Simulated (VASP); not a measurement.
# W in VASP: single point with PBE

Aim: the single point of W with PBE.

Everything below comes from runs of VASP 6.6.1. Logs are shortened: lines on timing, memory, paths and dates and some standing lists are left out, and cuts for length are marked.

## 1. The cell of the first run

The cell holds a slab with vacuum, 3 atoms: a = 2.737 Å, b = 2.737 Å, c = 31.707 Å, α = 90.00°, β = 90.00°, γ = 109.47°.

## 2. Single point, PBE

The input, INCAR:

```
ALGO = Normal ; DIPOL = 0.5 0.5 0.595
EDIFF = 1E-6 ; ENCUT = 400
GGA = PE ; GGA_COMPAT = F
IDIPOL = 3 ; ISIF = 2
ISMEAR = 1 ; LASPH = T
LCHARG = T ; LDIPOL = T
LELF = T ; LREAL = F
LVACPOTAV = T ; LVHAR = T
LWAVE = F ; NBANDS = 28
NELM = 120 ; NELMDL = -8
PREC = Accurate ; SIGMA = 0.1
```

The input, KPOINTS:

```
k-points
0
Gamma
  14 14 1
```

The input, POSCAR:

```
W
1.0
    2.7370646297      0.0000000045      0.0000000000
   -0.9123549060      2.5805292699      0.0000000000
    0.0000000000      0.0000000000     31.7066676341
W
3
Direct
    0.4999571811      0.5000428189      0.5243264432
    1.0001031065     -0.0001031065      0.5959140846
    0.5000512760      0.4999487240      0.6649769965
```

Potentials or basis: VASP PAW PBE potentials, release 64 (W_sv).

On the command line:

```
$ cat potpaw_PBE.64/W_sv/POTCAR > POTCAR
$ mpirun -np 1 vasp_std > vasp.out
```

OUTCAR:

```text
EDIFF = 1E-6
   ENCUT = 400
   GGA = PE
   ISIF = 2
   ISMEAR = 1
   LASPH = T
   LREAL = F
   NELM = 120
   NELMDL = -8
   PREC = Accurate

 ion  position               nearest neighbor table
   1  0.500  0.500  0.524-   2 2.77   2 2.77   2 3.18   2 3.19
   2  0.000  1.000  0.596-   3 2.70   3 2.70   1 2.77   1 2.77   3 3.13   3 3.13   1 3.18   1 3.19

   3  0.500  0.500  0.665-   2 2.70   2 2.70   2 3.13   2 3.13

  LATTYP: Found a base centered orthorhombic cell.
 ALAT       =     3.1604899797
 B/A-ratio  =     1.4142135770
 C/A-ratio  =    10.0322000189

  Lattice vectors:

 A1 = (   2.7370646297,   0.0000000045,   0.0000000000)
 A2 = (  -0.9123549060,   2.5805292699,   0.0000000000)
 A3 = (   0.0000000000,   0.0000000000,  31.7066676341)

Analysis of symmetry for initial positions (statically):
=====================================================================
 Subroutine PRICEL returns:
 Original cell was already a primitive cell.

 Routine SETGRP: Setting up the symmetry group for a
 base centered orthorhombic supercell.

 Subroutine GETGRP returns: Found  2 space group operations
 (whereof  2 operations were pure point group operations)
 out of a pool of  8 trial point group operations.

The static configuration has the point symmetry C_1h.

Analysis of symmetry for dynamics (positions and initial velocities):
=====================================================================
 Subroutine PRICEL returns:
 Original cell was already a primitive cell.

 Routine SETGRP: Setting up the symmetry group for a
 base centered orthorhombic supercell.

 Subroutine GETGRP returns: Found  2 space group operations
 (whereof  2 operations were pure point group operations)
 out of a pool of  8 trial point group operations.

The dynamic configuration has the point symmetry C_1h.

 Subroutine INISYM returns: Found  2 space group operations
 (whereof  2 operations are pure point group operations),
 and found     1 'primitive' translations

----------------------------------------------------------------------------------------

                                     Primitive cell

  volume of cell :     223.9466

  direct lattice vectors                    reciprocal lattice vectors
     2.737064630  0.000000004  0.000000000     0.365354909  0.129172472  0.000000000
    -0.912354906  2.580529270  0.000000000    -0.000000001  0.387517402  0.000000000
     0.000000000  0.000000000 31.706667634     0.000000000  0.000000000  0.031539108

  length of vectors
     2.737064630  2.737064630 31.706667634     0.387517402  0.387517402  0.031539108

  position of ions in fractional coordinates (direct lattice)
     0.499957181  0.500042819  0.524326443
     0.000103106  0.999896894  0.595914085
     0.500051276  0.499948724  0.664976997

  ion indices of the primitive-cell ions
   primitive index   ion index
                 1           1
                 2           2
                 3           3

----------------------------------------------------------------------------------------

 KPOINTS: k-points

Automatic generation of k-mesh.
 Grid dimensions read from file:
 generate k-points for:   14   14    1

 Generating k-lattice:

  Cartesian coordinates                     Fractional coordinates (reciprocal lattice)
     0.026096779  0.009226605  0.000000000     0.071428571  0.000000000  0.000000000
    -0.000000000  0.027679814  0.000000000     0.000000000  0.071428571  0.000000000
     0.000000000  0.000000000  0.031539108     0.000000000  0.000000000  1.000000000

  Length of vectors
     0.027679814  0.027679814  0.031539108

  Shift w.r.t. Gamma in fractional coordinates (k-lattice)
     0.000000000  0.000000000  0.000000000

 Subroutine IBZKPT returns following result:
 ===========================================

 Found     57 irreducible k-points:

 Following reciprocal coordinates:
            Coordinates               Weight
  0.000000  0.000000  0.000000      1.000000
  0.071429  0.000000  0.000000      4.000000
  0.142857 -0.000000  0.000000      4.000000
  0.214286  0.000000  0.000000      4.000000
  0.285714 -0.000000  0.000000      4.000000
  0.357143  0.000000  0.000000      4.000000
[... 16 lines left out ...]
  0.214286  0.142857  0.000000      4.000000
  0.285714  0.142857  0.000000      4.000000
 [... further k-points ...]
   k-points           NKPTS =     57   k-points in BZ     NKDIM =     57   number of bands    NBANDS=     28
   number of dos      NEDOS =    301   number of ions     NIONS =      3
   total plane-waves  NPLWV =  68040
   dimension x,y,z NGX =    18 NGY =   18 NGZ =  210
   dimension x,y,z NGXF=    36 NGYF=   36 NGZF=  420
   ions per type =               3
   NGX,Y,Z   is equivalent  to a cutoff of  10.93, 10.93, 11.01 a.u.
   NGXF,Y,Z  is equivalent  to a cutoff of  21.87, 21.87, 22.02 a.u.
 SYSTEM =  unknown system
   PREC   = accura    normal or accurate (medium, high low for compatibility)
   ISTART =      0    job   : 0-new  1-cont  2-samecut
   ICHARG =      2    charge: 1-file 2-atom 10-const
   ISPIN  =      1    spin polarized calculation?
   LNONCOLLINEAR =      F non collinear calculations
   LSORBIT =      F    spin-orbit coupling
   LASPH  =      T    aspherical Exc in radial PAW
   ENCUT  =  400.0 eV  29.40 Ry    5.42 a.u.   4.46  4.46 51.71*2*pi/ulx,y,z
   NELM   =    120;   NELMIN=  2; NELMDL= -8     # of ELM steps
   EDIFF  = 0.1E-05   stopping-criterion for ELM
   LREAL  =      F    real-space projection
   EDIFFG = 0.1E-04   stopping-criterion for IOM
   NSW    =      0    number of steps for IOM
   IBRION =     -1    ionic relax: 0-MD 1-quasi-New 2-CG
   NFREE  =      0    steps in history (QN), initial steepest desc. (CG)
   ISIF   =      2    stress and relaxation
   ISYM   =      2    0-nonsym 1-usesym 2-fastsym
   POTIM  = 0.5000    time-step for ionic-motion
   TEBEG  =    0.0;   TEEND  =   0.0 temperature during run
   PSTRESS=    0.0 pullay stress
   NELECT =      42.0000    total number of electrons
   NUPDOWN=      -1.0000    fix difference up-down
   EMIN   =  10.00;   EMAX   =-10.00  energy-range for DOS
   EFERMI =   0.00;   METHOD = LEGACY
   ISMEAR =     1;   SIGMA  =   0.10  broadening in eV -4-tet -1-fermi 0-gaus
   EFERMI_NEDOS =   21; number of points for ismear=-14 and -15
   IALGO  =     38    algorithm
   IMIX   =      4    mixing-type and parameters
     AMIX     =   0.40;   BMIX     =  1.00
     AMIX_MAG =   1.60;   BMIX_MAG =  1.00
  volume/ion in A,a.u.               =      74.65       503.76
  Fermi-wavevector in a.u.,A,eV,Ry     =   0.937080  1.770824 11.947521  0.878118
  Thomas-Fermi vector in A             =   2.064154
   LORBIT       =      0    0 simple, 1 ext, 2 COOP (PROOUT), +10 PAW based schemes
   GGA     = PE    functional components
   LHFCALC =     F    Hartree Fock is set to
   AEXX    =    0.0000 exact exchange contribution
   IVDW    =     0    specifies the selected vdW correction
   LEPSILON=     F    determine dielectric tensor
   LRPA    =     F    only Hartree local field effects (RPA)
 non-spin polarized calculation
 Methfessel and Paxton  Order N= 1 SIGMA  =   0.10
  energy-cutoff  :      400.00
  volume of cell :      223.95
 maximum number of plane-waves:      4165
 NGX is ok and might be reduce to    18

 dipolmoment           0.000000      0.000000      0.083940 electrons x Angstroem

 number of electron      42.0000003 magnetization

 dipolmoment           0.000000      0.000000     -0.004268 electrons x Angstroem

 Free energy of the ion-electron system (eV)
  ---------------------------------------------------
  ext. energy  EPLUGINS =         0.00000000
  ---------------------------------------------------
  free energy    TOTEN  =       -35.89296942 eV

  energy without entropy =      -35.89344675  energy(sigma->0) =      -35.89312853

 E-fermi :  -1.3537     XC(G=0):  -3.5915

 val. band max:       -1.3661286436   @ k =  -0.2857   0.2857   0.0000
 cond. band min:      -1.3497805905   @ k =   0.5000   0.3571   0.0000
 fundamental gap:      0.0163480531
 Fermi energy:        -1.3536824222

 k-point     1 :       0.0000    0.0000    0.0000
  band No.  band energies     occupation
      1     -75.5528      2.00000
      2     -75.3538      2.00000
      3     -75.3040      2.00000
      4     -40.1976      2.00000
      5     -39.7272      2.00000
      6     -39.4555      2.00000
[... 20 lines left out ...]
     27       1.0443      0.00000
     28       1.1303      0.00000

 k-point     2 :       0.0714    0.0000    0.0000
  band No.  band energies     occupation
      1     -75.5489      2.00000
      2     -75.3506      2.00000
      3     -75.3011      2.00000
      4     -40.1838      2.00000
      5     -39.7414      2.00000
      6     -39.4614      2.00000
[... 20 lines left out ...]
     27       1.1089      0.00000
     28       1.2184      0.00000

 k-point     3 :       0.1429   -0.0000    0.0000
  band No.  band energies     occupation
      1     -75.5379      2.00000
      2     -75.3418      2.00000
      3     -75.2928      2.00000
      4     -40.1447      2.00000
      5     -39.7944      2.00000
      6     -39.4862      2.00000
[... 20 lines left out ...]
     27       1.0442      0.00000
     28       1.4986      0.00000

 k-point     4 :       0.2143    0.0000    0.0000
  band No.  band energies     occupation
      1     -75.5219      2.00000
      2     -75.3291      2.00000
      3     -75.2808      2.00000
      4     -40.0893      2.00000
      5     -39.9067      2.00000
      6     -39.5302      2.00000
[... 578 lines left out ...]
     27       1.7233      0.00000
     28       1.7585      0.00000

 k-point    23 :       0.2143    0.1429    0.0000
  band No.  band energies     occupation
      1     -75.5027      2.00000
      2     -75.3160      2.00000
      3     -75.2688      2.00000
      4     -40.0160      2.00000
      5     -39.9865      2.00000
      6     -39.5687      2.00000
[... 20 lines left out ...]
     27       1.6600      0.00000
     28       2.1325      0.00000

 k-point    24 :       0.2857    0.1429    0.0000
  band No.  band energies     occupation
      1     -75.4863      2.00000
      2     -75.3025      2.00000
      3     -75.2557      2.00000
      4     -40.1208      2.00000
      5     -39.9654      2.00000
      6     -39.6352      2.00000
[... 20 lines left out ...]
     27       1.7670      0.00000
     28       2.4036      0.00000

 [... further k-points ...]

------------------------ aborting loop because EDIFF is reached ----------------------------------------

  FORCE on cell =-STRESS in cart. coord.  units (eV):
  Direction    XX          YY          ZZ          XY          YZ          ZX
  --------------------------------------------------------------------------------------
  -------------------------------------------------------------------------------------
  Total       -2.4906539     -3.0774098     -1.4380586     -0.8297981      0.0012954     -0.0018319
  in kB      -17.8188436    -22.0166617    -10.2882784     -5.9366110      0.0092674     -0.0131062
  external PRESSURE =     -16.7079279 kB  Pullay stress =       0.0000000 kB

 VOLUME and BASIS-vectors are now :
 -----------------------------------------------------------------------------
  energy-cutoff  :      400.00
  volume of cell :      223.95
      direct lattice vectors                 reciprocal lattice vectors
     2.737064630  0.000000004  0.000000000     0.365354909  0.129172472  0.000000000
    -0.912354906  2.580529270  0.000000000    -0.000000001  0.387517402  0.000000000
     0.000000000  0.000000000 31.706667634     0.000000000  0.000000000  0.031539108

 POSITION                                       TOTAL-FORCE (eV/Angst)
 -----------------------------------------------------------------------------------
      0.91220      1.29038     16.62464         0.001525     -0.001079      0.616085
     -0.91198      2.58026     18.89445        -0.002268      0.001604     -0.615164
      0.91254      1.29013     21.08420         0.000743     -0.000525     -0.000921
 -----------------------------------------------------------------------------------
    total drift:                                0.000001     -0.000001      0.001964

  FREE ENERGIE OF THE ION-ELECTRON SYSTEM (eV)
  ---------------------------------------------------
  free  energy   TOTEN  =       -35.8929694155 eV

  energy  without entropy=      -35.8934467514  energy(sigma->0) =      -35.89312853

 vacuum level on the upper side and lower side of the slab         3.447         3.557
```

It took 8.8 min on 1 thread of Intel Xeon 8481C, shared host; peak memory 0.35 GiB.

Results:

| Property | Result |
| --- | --- |
| Free energy | -35.8930 eV |
| Largest force | 0.616 eV/Å |
| Band gap on the k mesh | zero (bands 21 and 22 overlap by 2.05 eV) |

Forces on the atoms (eV/Å):
```
W    0.002 -0.001  0.616
W   -0.002  0.002 -0.615
W    0.001 -0.001 -0.001
```

Caveat: spin-orbit coupling is left out, which moves the levels of the heavy elements.
